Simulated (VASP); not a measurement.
# Rh (P6_3/mmc) in VASP: single point with r2SCAN

Aim: the single point of Rh with r2SCAN.

All numbers are computed with VASP 6.6.1; they aren't measurements. Logs are shortened: lines on timing, memory, paths and dates and some standing lists are left out, and cuts for length are marked.

**1. The cell of the first run**

Symmetry: P6_3/mmc, No. 194, hexagonal system. The conventional cell has a = 2.731 Å, b = 2.731 Å, c = 4.428 Å, α = 90.00°, β = 90.00°, γ = 120.00°. Rh (site symmetry -6m2) has 12 Rh at 2.72 to 2.73 Å within 3.6 Å.

This isn't the form of Rh at room conditions, which is fcc.

**2. Single point, r2SCAN**

POSCAR

```
Rh
1.0
    2.7309790422      0.0000000000      0.0000000000
   -1.3654895211      2.3650972278      0.0000000000
    0.0000000000      0.0000000000      4.4284890000
Rh
2
Direct
    0.6666666667      0.3333333333      0.7500000000
    0.3333333333      0.6666666667      0.2500000000
```

INCAR.step1

```
PREC     = Accurate       # precision mode
ENCUT    = 520            # plane-wave cutoff, eV
ISMEAR   = 0              # smearing method
SIGMA    = 0.15           # smearing width, eV
LREAL    = F              # projectors in reciprocal space
LASPH    = T              # aspherical terms in the spheres
NELM     = 80             # most SCF steps
NBANDS   = 22             # bands
GGA      = PE             # functional
ALGO     = Normal         # electronic algorithm
EDIFF    = 1E-4           # SCF threshold, eV
LWAVE    = T              # write WAVECAR
LCHARG   = F              # write CHGCAR
```

INCAR.step2

```
PREC     = Accurate       # precision mode
ENCUT    = 520            # plane-wave cutoff, eV
EDIFF    = 1E-6           # SCF threshold, eV
ISMEAR   = 0              # smearing method
SIGMA    = 0.15           # smearing width, eV
LREAL    = F              # projectors in reciprocal space
LASPH    = T              # aspherical terms in the spheres
NELM     = 80             # most SCF steps
ALGO     = Normal         # electronic algorithm
ISIF     = 2              # what is computed and relaxed
LWAVE    = F              # write WAVECAR
LCHARG   = F              # write CHGCAR
METAGGA  = R2SCAN         # meta-GGA
LMIXTAU  = T            
NBANDS   = 22             # bands
ISTART   = 1
```

KPOINTS

```
Automatic mesh
0
Gamma
  24 24 12
```

Potentials or basis: VASP PAW PBE potentials, release 64 (Rh_pv).

Command:

```bash
> cat potpaw_PBE.64/Rh_pv/POTCAR > POTCAR
> cp INCAR.step1 INCAR
> mpirun -np 1 vasp_std > vasp.out
> cp INCAR.step2 INCAR
> mpirun -np 1 vasp_std > vasp.out
```

OUTCAR:

```text
PREC = Accurate
   ENCUT = 520
   EDIFF = 1E-6
   ISMEAR = 0
   LREAL = F
   LASPH = T
   NELM = 80
   ISIF = 2
   METAGGA = R2SCAN
   ISTART = 1

 ion  position               nearest neighbor table
   1  0.667  0.333  0.750-   2 2.72   2 2.72   2 2.72   2 2.72   2 2.72   2 2.72
   2  0.333  0.667  0.250-   1 2.72   1 2.72   1 2.72   1 2.72   1 2.72   1 2.72

  LATTYP: Found a hexagonal cell.
 ALAT       =     2.7309790422
 C/A-ratio  =     1.6215756077

  Lattice vectors:

 A1 = (   2.7309790422,   0.0000000000,   0.0000000000)
 A2 = (  -1.3654895211,   2.3650972278,   0.0000000000)
 A3 = (   0.0000000000,   0.0000000000,   4.4284890000)

Analysis of symmetry for initial positions (statically):
=====================================================================
 Subroutine PRICEL returns:
 Original cell was already a primitive cell.

 Routine SETGRP: Setting up the symmetry group for a
 hexagonal supercell.

 Subroutine GETGRP returns: Found 24 space group operations
 (whereof 12 operations were pure point group operations)
 out of a pool of 24 trial point group operations.

The static configuration has the point symmetry D_3d.
 The point group associated with its full space group is D_6h.

Analysis of symmetry for dynamics (positions and initial velocities):
=====================================================================
 Subroutine PRICEL returns:
 Original cell was already a primitive cell.

 Routine SETGRP: Setting up the symmetry group for a
 hexagonal supercell.

 Subroutine GETGRP returns: Found 24 space group operations
 (whereof 12 operations were pure point group operations)
 out of a pool of 24 trial point group operations.

The dynamic configuration has the point symmetry D_3d.
 The point group associated with its full space group is D_6h.

 Subroutine INISYM returns: Found 24 space group operations
 (whereof 12 operations are pure point group operations),
 and found     1 'primitive' translations

----------------------------------------------------------------------------------------

                                     Primitive cell

  volume of cell :      28.6037

  direct lattice vectors                    reciprocal lattice vectors
     2.730979042  0.000000000  0.000000000     0.366169049  0.211407799  0.000000000
    -1.365489521  2.365097228  0.000000000     0.000000000  0.422815599  0.000000000
     0.000000000  0.000000000  4.428489000     0.000000000  0.000000000  0.225810655

  length of vectors
     2.730979042  2.730979042  4.428489000     0.422815599  0.422815599  0.225810655

  position of ions in fractional coordinates (direct lattice)
     0.666666667  0.333333333  0.750000000
     0.333333333  0.666666667  0.250000000

  ion indices of the primitive-cell ions
   primitive index   ion index
                 1           1
                 2           2

----------------------------------------------------------------------------------------

 KPOINTS: Automatic mesh

Automatic generation of k-mesh.
 Grid dimensions read from file:
 generate k-points for:   24   24   12

 Generating k-lattice:

  Cartesian coordinates                     Fractional coordinates (reciprocal lattice)
     0.015257044  0.008808658  0.000000000     0.041666667  0.000000000  0.000000000
     0.000000000  0.017617317  0.000000000     0.000000000  0.041666667  0.000000000
     0.000000000  0.000000000  0.018817555     0.000000000  0.000000000  0.083333333

  Length of vectors
     0.017617317  0.017617317  0.018817555

  Shift w.r.t. Gamma in fractional coordinates (k-lattice)
     0.000000000  0.000000000  0.000000000

 Subroutine IBZKPT returns following result:
 ===========================================

 Found    427 irreducible k-points:

 Following reciprocal coordinates:
            Coordinates               Weight
  0.000000  0.000000  0.000000      1.000000
  0.041667 -0.000000  0.000000      6.000000
  0.083333 -0.000000  0.000000      6.000000
  0.125000 -0.000000  0.000000      6.000000
  0.166667 -0.000000  0.000000      6.000000
  0.208333 -0.000000  0.000000      6.000000
[... 16 lines left out ...]
  0.416667  0.041667  0.000000     12.000000
  0.458333  0.041667  0.000000     12.000000
 [... further k-points ...]
   k-points           NKPTS =    427   k-points in BZ     NKDIM =    427   number of bands    NBANDS=     22
   number of dos      NEDOS =    301   number of ions     NIONS =      2
   total plane-waves  NPLWV =  14400
   dimension x,y,z NGX =    20 NGY =   20 NGZ =   36
   dimension x,y,z NGXF=    40 NGYF=   40 NGZF=   72
   ions per type =               2
   NGX,Y,Z   is equivalent  to a cutoff of  12.17, 12.17, 13.51 a.u.
   NGXF,Y,Z  is equivalent  to a cutoff of  24.35, 24.35, 27.03 a.u.
 SYSTEM =  unknown system
   PREC   = accura    normal or accurate (medium, high low for compatibility)
   ISTART =      1    job   : 0-new  1-cont  2-samecut
   ICHARG =      0    charge: 1-file 2-atom 10-const
   ISPIN  =      1    spin polarized calculation?
   LNONCOLLINEAR =      F non collinear calculations
   LSORBIT =      F    spin-orbit coupling
   LASPH  =      T    aspherical Exc in radial PAW
   ENCUT  =  520.0 eV  38.22 Ry    6.18 a.u.   5.08  5.08  8.23*2*pi/ulx,y,z
   NELM   =     80;   NELMIN=  2; NELMDL=  0     # of ELM steps
   EDIFF  = 0.1E-05   stopping-criterion for ELM
   LREAL  =      F    real-space projection
[... 7 lines left out ...]
   TEBEG  =    0.0;   TEEND  =   0.0 temperature during run
   PSTRESS=    0.0 pullay stress
   NELECT =      30.0000    total number of electrons
   NUPDOWN=      -1.0000    fix difference up-down
   EMIN   =  10.00;   EMAX   =-10.00  energy-range for DOS
   EFERMI =   0.00;   METHOD = LEGACY
   ISMEAR =     0;   SIGMA  =   0.15  broadening in eV -4-tet -1-fermi 0-gaus
   EFERMI_NEDOS =   21; number of points for ismear=-14 and -15
   IALGO  =     38    algorithm
   IMIX   =      4    mixing-type and parameters
     AMIX     =   0.40;   BMIX     =  1.00
     AMIX_MAG =   1.60;   BMIX_MAG =  1.00
  volume/ion in A,a.u.               =      14.30        96.51
  Fermi-wavevector in a.u.,A,eV,Ry     =   1.663314  3.143208 37.642066  2.766614
  Thomas-Fermi vector in A             =   2.750053
   LORBIT       =      0    0 simple, 1 ext, 2 COOP (PROOUT), +10 PAW based schemes
   METAGGA = R2SCAN    functional components
   LHFCALC =     F    Hartree Fock is set to
   AEXX    =    0.0000 exact exchange contribution
   IVDW    =     0    specifies the selected vdW correction
   LEPSILON=     F    determine dielectric tensor
   LRPA    =     F    only Hartree local field effects (RPA)
 non-spin polarized calculation
 Gauss-broadening in eV      SIGMA  =   0.15
  energy-cutoff  :      520.00
  volume of cell :       28.60
 maximum number of plane-waves:       785
   NGX = 11   NGY = 11   NGZ = 17

 number of electron      30.0000009 magnetization

 Free energy of the ion-electron system (eV)
  ---------------------------------------------------
  ext. energy  EPLUGINS =         0.00000000
  ---------------------------------------------------
  free energy    TOTEN  =       -48.17507700 eV

  energy without entropy =      -48.13778676  energy(sigma->0) =      -48.15643188

 E-fermi :  11.1190     XC(G=0): -14.9133

 val. band max:       11.1185525802   @ k =   0.2083   0.1667   0.2500
 cond. band min:      11.1201010086   @ k =   0.3750   0.0833   0.0833
 fundamental gap:      0.0015484284
 Fermi energy:        11.1189659044

 k-point     1 :       0.0000    0.0000    0.0000
  band No.  band energies     occupation
      1     -37.3805      2.00000
      2     -36.7690      2.00000
      3     -36.7690      2.00000
      4     -36.6816      2.00000
      5     -36.6693      2.00000
      6     -36.6692      2.00000
[... 14 lines left out ...]
     21      28.4819      0.00000
     22      28.4819      0.00000

 k-point     2 :       0.0417   -0.0000    0.0000
  band No.  band energies     occupation
      1     -37.3767      2.00000
      2     -36.7778      2.00000
      3     -36.7719      2.00000
      4     -36.6831      2.00000
      5     -36.6783      2.00000
      6     -36.6707      2.00000
[... 14 lines left out ...]
     21      28.4822      0.00000
     22      28.4823      0.00000

 k-point     3 :       0.0833   -0.0000    0.0000
  band No.  band energies     occupation
      1     -37.3654      2.00000
      2     -36.8034      2.00000
      3     -36.7801      2.00000
      4     -36.7049      2.00000
      5     -36.6878      2.00000
      6     -36.6748      2.00000
[... 14 lines left out ...]
     21      28.4824      0.00000
     22      28.4825      0.00000

 k-point     4 :       0.1250   -0.0000    0.0000
  band No.  band energies     occupation
      1     -37.3471      2.00000
      2     -36.8442      2.00000
      3     -36.7931      2.00000
      4     -36.7469      2.00000
      5     -36.6956      2.00000
      6     -36.6816      2.00000
[... 14 lines left out ...]
     21      28.4822      0.00000
     22      28.4825      0.00000

 k-point     5 :       0.1667   -0.0000    0.0000
  band No.  band energies     occupation
      1     -37.3224      2.00000
      2     -36.8974      2.00000
      3     -36.8097      2.00000
      4     -36.8011      2.00000
      5     -36.7066      2.00000
      6     -36.6907      2.00000
[... 14 lines left out ...]
     21      28.4821      0.00000
     22      28.4823      0.00000

 k-point     6 :       0.2083   -0.0000    0.0000
  band No.  band energies     occupation
      1     -37.2922      2.00000
      2     -36.9594      2.00000
      3     -36.8633      2.00000
      4     -36.8288      2.00000
      5     -36.7207      2.00000
      6     -36.7015      2.00000
[... 14 lines left out ...]
     21      28.4822      0.00000
     22      28.4911      0.00000

 k-point     7 :       0.2500   -0.0000    0.0000
  band No.  band energies     occupation
      1     -37.2577      2.00000
      2     -37.0261      2.00000
      3     -36.9291      2.00000
      4     -36.8488      2.00000
      5     -36.7381      2.00000
      6     -36.7134      2.00000
[... 324 lines left out ...]
      6     -36.7364      2.00000
[... 14 lines left out ...]
     21      26.7689      0.00000
     22      28.0312      0.00000

 k-point    21 :       0.3333    0.0417    0.0000
  band No.  band energies     occupation
      1     -37.1813      2.00000
      2     -37.1606      2.00000
      3     -37.0811      2.00000
      4     -36.8981      2.00000
      5     -36.7938      2.00000
      6     -36.7475      2.00000
[... 14 lines left out ...]
     21      25.9407      0.00000
     22      27.3511      0.00000

 k-point    22 :       0.3750    0.0417    0.0000
  band No.  band energies     occupation
      1     -37.2283      2.00000
      2     -37.1248      2.00000
      3     -37.1244      2.00000
      4     -36.9128      2.00000
      5     -36.8173      2.00000
      6     -36.7566      2.00000
[... 14 lines left out ...]
     21      25.2485      0.00000
     22      26.7418      0.00000

 k-point    23 :       0.4167    0.0417    0.0000
  band No.  band energies     occupation
      1     -37.2616      2.00000
      2     -37.1549      2.00000
      3     -37.0955      2.00000
      4     -36.9230      2.00000
      5     -36.8380      2.00000
      6     -36.7631      2.00000
[... 14 lines left out ...]
     21      24.7425      0.00000
     22      26.2231      0.00000

 k-point    24 :       0.4583    0.0417    0.0000
  band No.  band energies     occupation
      1     -37.2787      2.00000
      2     -37.1706      2.00000
      3     -37.0782      2.00000
      4     -36.9283      2.00000
      5     -36.8509      2.00000
      6     -36.7665      2.00000
[... 14 lines left out ...]
     21      24.4681      0.00000
     22      25.7839      0.00000

 [... further k-points ...]

------------------------ aborting loop because EDIFF is reached ----------------------------------------

  FORCE on cell =-STRESS in cart. coord.  units (eV):
  Direction    XX          YY          ZZ          XY          YZ          ZX
  --------------------------------------------------------------------------------------
  -------------------------------------------------------------------------------------
  Total       -1.4556152     -1.4556152     -1.7245499      0.0000000     -0.0000000      0.0000000
  in kB      -81.5331500    -81.5331500    -96.5969512      0.0000000     -0.0000000      0.0000000
  external PRESSURE =     -86.5544171 kB  Pullay stress =       0.0000000 kB

 VOLUME and BASIS-vectors are now :
 -----------------------------------------------------------------------------
  energy-cutoff  :      520.00
  volume of cell :       28.60
      direct lattice vectors                 reciprocal lattice vectors
     2.730979042  0.000000000  0.000000000     0.366169049  0.211407799  0.000000000
    -1.365489521  2.365097228  0.000000000     0.000000000  0.422815599  0.000000000
     0.000000000  0.000000000  4.428489000     0.000000000  0.000000000  0.225810655

 POSITION                                       TOTAL-FORCE (eV/Angst)
 -----------------------------------------------------------------------------------
      1.36549      0.78837      3.32137        -0.000000     -0.000000      0.000000
     -0.00000      1.57673      1.10712         0.000000      0.000000      0.000000
 -----------------------------------------------------------------------------------
    total drift:                               -0.000000      0.000000     -0.000000

  FREE ENERGIE OF THE ION-ELECTRON SYSTEM (eV)
  ---------------------------------------------------
  free  energy   TOTEN  =       -48.1750769973 eV

  energy  without entropy=      -48.1377867578  energy(sigma->0) =      -48.15643188
```

Wall time 8.1 min (1 thread of Intel Xeon Platinum 8488C (Sapphire Rapids), shared host); peak memory 0.31 GiB.

What came out:

| Quantity | Value |
| --- | --- |
| Free energy | -48.1751 eV |
| Pressure | -8.7 GPa |
| Band gap on the k mesh | zero (bands 15 and 16 overlap by 2.32 eV) |

Levels at points of the mesh, in eV from the Fermi level:
| k point | band 13 | band 14 | band 15 | band 16 | band 17 | band 18 |
| --- | --- | --- | --- | --- | --- | --- |
| (0.00, 0.00, 0.00) | -2.46 | -1.86 | -1.86 | 0.13 | 0.13 | 0.90 |
| (0.50, 0.00, 0.00) | -2.04 | 0.42 | 0.59 | 0.71 | 3.09 | 5.22 |
| (0.00, 0.00, 0.50) | -3.07 | -3.07 | -0.44 | -0.44 | -0.44 | -0.44 |
| (0.50, 0.00, 0.50) | -0.26 | -0.26 | 0.59 | 0.59 | 2.81 | 2.81 |

Caveat: the cell stands under tension; the PAW data sets were made with another functional, which shifts forces and pressure a little.
